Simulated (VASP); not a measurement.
# ZnO in VASP: notebook, part 2 of 2

VASP 6.6.1.

**3. Single point, PBE+D3(BJ)**

INCAR

```
SYSTEM = ZnO
ALGO = Normal
DIPOL = 0.5 0.5 0.372
EDIFF = 1E-6
ENCUT = 520
GGA = PE
GGA_COMPAT = .False.
IDIPOL = 3
ISIF = 2
ISMEAR = 0
IVDW = 12
LASPH = .True.
LCHARG = .False.
LDIPOL = .True.
LREAL = .False.
LWAVE = .False.
NBANDS = 26
NELM = 120
NELMDL = -8
PREC = Accurate
SIGMA = 0.05
```

KPOINTS

```
k-points
0
Gamma
  9 9 1
  0 0 0
```

POSCAR

```
ZnO
1.0
    3.2707358126      0.0000000000      0.0000000000
   -1.6353679063      2.8325403027      0.0000000000
    0.0000000000      0.0000000000     17.5000000000
Zn O
2 2
Direct
    0.3333333333      0.6666666667      0.2571428571
    0.3333333333      0.6666666667      0.4868571429
    0.6666666667      0.3333333333      0.2571428571
    0.6666666667      0.3333333333      0.4868571429
```

Potentials or basis: VASP PAW PBE potentials, release 64 (Zn, O).

Command:

```sh
> cat potpaw_PBE.64/Zn/POTCAR potpaw_PBE.64/O/POTCAR > POTCAR
> mpirun -np 1 vasp_std > vasp.out
```

OUTCAR:

```text
SYSTEM = ZnO
   EDIFF = 1E-6
   ENCUT = 520
   GGA = PE
   ISIF = 2
   ISMEAR = 0
   IVDW = 12
   LASPH = .True.
   LREAL = .False.
   NELM = 120
   NELMDL = -8
   PREC = Accurate
 IVDW          = 12

 ion  position               nearest neighbor table
   1  0.333  0.667  0.257-   3 1.89   3 1.89   3 1.89
   2  0.333  0.667  0.487-   4 1.89   4 1.89   4 1.89
   3  0.667  0.333  0.257-   1 1.89   1 1.89   1 1.89
   4  0.667  0.333  0.487-   2 1.89   2 1.89   2 1.89

[... 545 lines left out ...]
  Direction    XX          YY          ZZ          XY          YZ          ZX
  --------------------------------------------------------------------------------------
  -------------------------------------------------------------------------------------
  Total       0.39225     0.39225    -0.26055     0.00000     0.00000     0.00000
  in kB       3.87623     3.87623    -2.57476     0.00000     0.00000     0.00000
  external pressure =        1.73 kB  Pullay stress =        0.00 kB

 VOLUME and BASIS-vectors are now :
 -----------------------------------------------------------------------------
  energy-cutoff  :      520.00
  volume of cell :      162.13
      direct lattice vectors                 reciprocal lattice vectors
     3.270735813  0.000000000  0.000000000     0.305741600  0.176519995  0.000000000
    -1.635367906  2.832540303  0.000000000     0.000000000  0.353039990  0.000000000
     0.000000000  0.000000000 17.500000000     0.000000000  0.000000000  0.057142857

 POSITION                                       TOTAL-FORCE (eV/Angst)
 -----------------------------------------------------------------------------------
     -0.00000      1.88836      4.50000         0.000000     -0.000000      0.063352
     -0.00000      1.88836      8.52000         0.000000      0.000000     -0.063352
      1.63537      0.94418      4.50000         0.000000     -0.000000     -0.010164
      1.63537      0.94418      8.52000        -0.000000     -0.000000      0.010164
 -----------------------------------------------------------------------------------
    total drift:                                0.000010     -0.000005     -0.000186

  FREE ENERGIE OF THE ION-ELECTRON SYSTEM (eV)
  ---------------------------------------------------
  free  energy   TOTEN  =       -17.3802741659 eV

  energy  without entropy=      -17.3802741659  energy(sigma->0) =      -17.38027417

 vacuum level on the upper side and lower side of the slab         1.759         1.759
```

OSZICAR:

```text
N       E                     dE             d eps       ncg     rms          rms(c)
DAV:   1     0.283628972427E+03    0.28363E+03   -0.16546E+04   624   0.134E+03
DAV:   2     0.230479200864E+02   -0.26058E+03   -0.24716E+03   714   0.317E+02
DAV:   3    -0.199523602662E+02   -0.43000E+02   -0.42563E+02   714   0.134E+02
[... 16 lines left out ...]
DAV:  20    -0.169523115530E+02   -0.14251E-03   -0.22703E-05   660   0.371E-02    0.839E-03
DAV:  21    -0.169523966772E+02   -0.85124E-04   -0.66587E-06   558   0.175E-02    0.334E-03
DAV:  22    -0.169524126100E+02   -0.15933E-04   -0.18504E-06   560   0.110E-02    0.804E-04
DAV:  23    -0.169524178950E+02   -0.52850E-05   -0.26955E-07   466   0.296E-03    0.372E-04
DAV:  24    -0.169524184404E+02   -0.54542E-06   -0.45450E-08   508   0.262E-03
   1 F= -.17380274E+02 E0= -.17380274E+02  d E =-.318999E-11
```

stdout:

```text
POSCAR found type information on POSCAR ZnO
 POSCAR found :  2 types and       4 ions
 scaLAPACK will be used
 LDA part: xc-table for (Slater+PW92), standard interpolation
 POSCAR, INCAR and KPOINTS ok, starting setup
 FFT: planning ... GRIDC
 FFT: planning ... GRID_SOFT
 FFT: planning ... GRID
 WAVECAR not read
 entering main loop
```

Wall time 2.4 min (1 thread of Intel Xeon 8259CL, shared host); peak memory 0.29 GiB.

What came out:

```
Free energy                : -17.3803 eV
Largest force              : 0.063 eV/Å
Band gap on the k mesh     : 1.31 eV
Dispersion energy per atom : -0.107 eV
```

Forces in eV/Å, atoms in the order of the input:
```
Zn   0.000  0.000  0.063
Zn   0.000  0.000 -0.063
O    0.000  0.000 -0.010
O    0.000  0.000  0.010
```

Levels at points of the mesh, in eV from the valence-band top:
| k point | band 14 | band 15 | band 16 | band 17 | band 18 | band 19 | band 20 | band 21 | band 22 | band 23 |
| --- | --- | --- | --- | --- | --- | --- | --- | --- | --- | --- |
| (0.00, 0.00, 0.00) | -2.36 | -0.01 | -0.01 | 0.00 | 0.00 | 1.31 | 2.16 | 4.47 | 5.16 | 5.58 |

**4. Single point, PBE+D3(BJ)**

INCAR

```
  ALGO = Normal
  DIPOL = 0.5 0.5 0.391
  EDIFF = 1E-6
  ENCUT = 520
  GGA = PE
  GGA_COMPAT = False
  IDIPOL = 3
  ISIF = 2
  ISMEAR = 0
  IVDW = 12
  LASPH = True
  LCHARG = False
  LDIPOL = True
  LREAL = False
  LWAVE = False
  NBANDS = 26
  NELM = 120
  NELMDL = -8
  PREC = Accurate
  SIGMA = 0.05
```

KPOINTS

```
k-points
0
Gamma
  9 9 1
```

POSCAR

```
ZnO
1.0
    3.2707358126      0.0000000000      0.0000000000
   -1.6353679063      2.8325403027      0.0000000000
    0.0000000000      0.0000000000     17.5000000000
Zn O
2 2
Direct
    0.3333333333      0.6666666667      0.2571428571
    0.3333333333      0.6666666667      0.5257142857
    0.6666666667      0.3333333333      0.2571428571
    0.6666666667      0.3333333333      0.5257142857
```

Command:

```sh
> cat potpaw_PBE.64/Zn/POTCAR potpaw_PBE.64/O/POTCAR > POTCAR
> mpirun -np 1 vasp_std > vasp.out
```

It took 2 min on 1 thread of Intel Xeon 8259CL, shared host; peak memory 0.29 GiB.

It converged, with:

```yaml
Free_energy: -17.3451 eV
Largest_force: 0.042 eV/Å
Band_gap_on_the_k_mesh: 1.42 eV
Dispersion_energy_per_atom: -0.097 eV
```

Forces in eV/Å, atoms in the order of the input:
```
Zn   0.000  0.000  0.042
Zn   0.000  0.000 -0.042
O    0.000  0.000  0.004
O    0.000  0.000 -0.004
```

Levels at points of the mesh, in eV from the valence-band top:
```tsv
k point	band 15	band 16	band 17	band 18	band 19	band 20	band 21	band 22
(0.00, 0.00, 0.00)	0.00	0.00	0.00	0.00	1.42	1.96	4.39	5.08
```

**5. Single point, PBE+D3(BJ)**

INCAR

```
SYSTEM = ZnO
  PREC = Accurate
  ENCUT = 520
  EDIFF = 1E-6
  ISMEAR = 0
  SIGMA = 0.05
  LREAL = .FALSE.
  LASPH = .TRUE.
  NELM = 120
  ALGO = Normal
  ISIF = 2
  LWAVE = .FALSE.
  LCHARG = .FALSE.
  LDIPOL = .TRUE.
  IDIPOL = 3
  DIPOL = 0.5 0.5 0.365
  GGA = PE
  IVDW = 12
  NBANDS = 26
  GGA_COMPAT = .FALSE.
  NELMDL = -8
```

KPOINTS

```
regular mesh
0
G
  9 9 1
  0 0 0
```

POSCAR

```
ZnO
1.0
    3.2707358126      0.0000000000      0.0000000000
   -1.6353679063      2.8325403027      0.0000000000
    0.0000000000      0.0000000000     17.5000000000
Zn O
2 2
Direct
    0.3333333333      0.6666666667      0.2571428571
    0.3333333333      0.6666666667      0.4725714286
    0.6666666667      0.3333333333      0.2571428571
    0.6666666667      0.3333333333      0.4725714286
```

Command:

```sh
> cat potpaw_PBE.64/Zn/POTCAR potpaw_PBE.64/O/POTCAR > POTCAR
> mpirun -np 1 vasp_std > vasp.out
```

Run time: 2.4 min. Hardware: 1 thread of Intel Xeon 8259CL, shared host; peak memory 0.29 GiB.

It converged, with:

```
Free energy                : -17.3919 eV
Largest force              : 0.069 eV/Å
Band gap on the k mesh     : 1.26 eV
Dispersion energy per atom : -0.112 eV
```

Forces on the atoms (eV/Å):
```
Zn   0.000  0.000  0.069
Zn   0.000  0.000 -0.069
O    0.000  0.000 -0.031
O    0.000  0.000  0.031
```

Levels at points of the mesh, in eV from the valence-band top:
```
           k point  band 14  band 15  band 16  band 17  band 18  band 19  band 20  band 21  band 22  band 23
(0.00, 0.00, 0.00)    -2.29    -0.01    -0.01     0.00     0.00     1.26     2.26     4.50     5.19     5.61
```

**6. Single point, PBE+D3(BJ)**

INCAR

```
SYSTEM = ZnO
PREC = Accurate
ENCUT = 520
EDIFF = 1E-6
ISMEAR = 0
SIGMA = 0.05
LREAL = .False.
LASPH = .True.
NELM = 120
ALGO = Normal
ISIF = 2
LWAVE = .False.
LCHARG = .True.
LDIPOL = .True.
IDIPOL = 3
DIPOL = 0.5 0.5 0.380
GGA = PE
IVDW = 12
LELF = .True.
LVHAR = .True.
LVACPOTAV = .True.
NBANDS = 26
GGA_COMPAT = .False.
NELMDL = -8
```

KPOINTS

```
Automatic mesh
0
Gamma
  9 9 1
  0 0 0
```

POSCAR

```
ZnO
1.0
    3.2707358126      0.0000000000      0.0000000000
   -1.6353679063      2.8325403027      0.0000000000
    0.0000000000      0.0000000000     17.5000000000
Zn O
2 2
Direct
    0.3333333333      0.6666666667      0.2571428571
    0.3333333333      0.6666666667      0.5028571429
    0.6666666667      0.3333333333      0.2571428571
    0.6666666667      0.3333333333      0.5028571429
```

Potentials or basis: VASP PAW PBE potentials, release 64 (Zn, O).

Command:

```sh
> cat potpaw_PBE.64/Zn/POTCAR potpaw_PBE.64/O/POTCAR > POTCAR
> mpirun -np 1 vasp_std > vasp.out
```

It took 2.4 min on 1 thread of Intel Xeon 8259CL, shared host; peak memory 0.29 GiB.

It converged, with:

* Free energy: -17.3651 eV
* Largest force: 0.052 eV/Å
* Band gap on the k mesh: 1.36 eV
* Dispersion energy per atom: -0.102 eV

Forces on the atoms (eV/Å):
```
Zn   0.000  0.000  0.052
Zn   0.000  0.000 -0.052
O    0.000  0.000  0.000
O    0.000  0.000  0.000
```

Levels at points of the mesh, in eV from the valence-band top:
```tsv
k point	band 16	band 17	band 18	band 19	band 20	band 21
(0.00, 0.00, 0.00)	0.00	0.00	0.00	1.36	2.07	4.44
```

**7. Single point, PBE+D3(BJ)**

INCAR

```
SYSTEM = ZnO
ALGO = Normal ; DIPOL = 0.5 0.5 0.409
EDIFF = 1E-6 ; ENCUT = 520
GGA = PE ; GGA_COMPAT = .FALSE.
IDIPOL = 3 ; ISIF = 2
ISMEAR = 0 ; IVDW = 12
LASPH = .TRUE. ; LCHARG = .FALSE.
LDIPOL = .TRUE. ; LREAL = .FALSE.
LWAVE = .FALSE. ; NBANDS = 26
NELM = 120 ; NELMDL = -8
PREC = Accurate ; SIGMA = 0.05
```

KPOINTS

```
k-points
0
G
  9 9 1
  0 0 0
```

POSCAR

```
ZnO
1.0
    3.2707358126      0.0000000000      0.0000000000
   -1.6353679063      2.8325403027      0.0000000000
    0.0000000000      0.0000000000     17.5000000000
Zn O
2 2
Direct
    0.3333333333      0.6666666667      0.2571428571
    0.3333333333      0.6666666667      0.5600000000
    0.6666666667      0.3333333333      0.2571428571
    0.6666666667      0.3333333333      0.5600000000
```

Command:

```sh
> cat potpaw_PBE.64/Zn/POTCAR potpaw_PBE.64/O/POTCAR > POTCAR
> mpirun -np 1 vasp_std > vasp.out
```

Run time: 2.2 min. Hardware: 1 thread of Intel Xeon 8259CL, shared host; peak memory 0.29 GiB.

It converged, with:

- Free energy: -17.3228 eV
- Largest force: 0.024 eV/Å
- Band gap on the k mesh: 1.49 eV
- Dispersion energy per atom: -0.091 eV

Forces in eV/Å, atoms in the order of the input:
```
Zn   0.000  0.000  0.024
Zn   0.000  0.000 -0.024
O    0.000  0.000  0.004
O    0.000  0.000 -0.004
```

Levels at points of the mesh, in eV from the valence-band top:
```tsv
k point	band 16	band 17	band 18	band 19	band 20	band 21
(0.00, 0.00, 0.00)	0.00	0.00	0.00	1.49	1.85	4.32
```

**8. The runs side by side**

| cell | gap on the mesh (eV) | largest force (eV/Å) |
| --- | --- | --- |
| as given, atomic positions A | 1.21 | 0.08 |
| as given, atomic positions B | 1.31 | 0.06 |
| as given, atomic positions C | 1.42 | 0.04 |
| as given, atomic positions D | 1.26 | 0.07 |
| as given, atomic positions E | 1.36 | 0.05 |
| as given, atomic positions F | 1.49 | 0.02 |

Alike in all rows: task single point; level PBE+D3(BJ); potentials or basis VASP PAW PBE potentials, release 64 (Zn, O); no spin polarisation; k mesh 9 × 9 × 1; cutoff (eV) 520; smearing gaussian 0.05 eV.

Absolute energies hang on the potentials; compare differences alone.
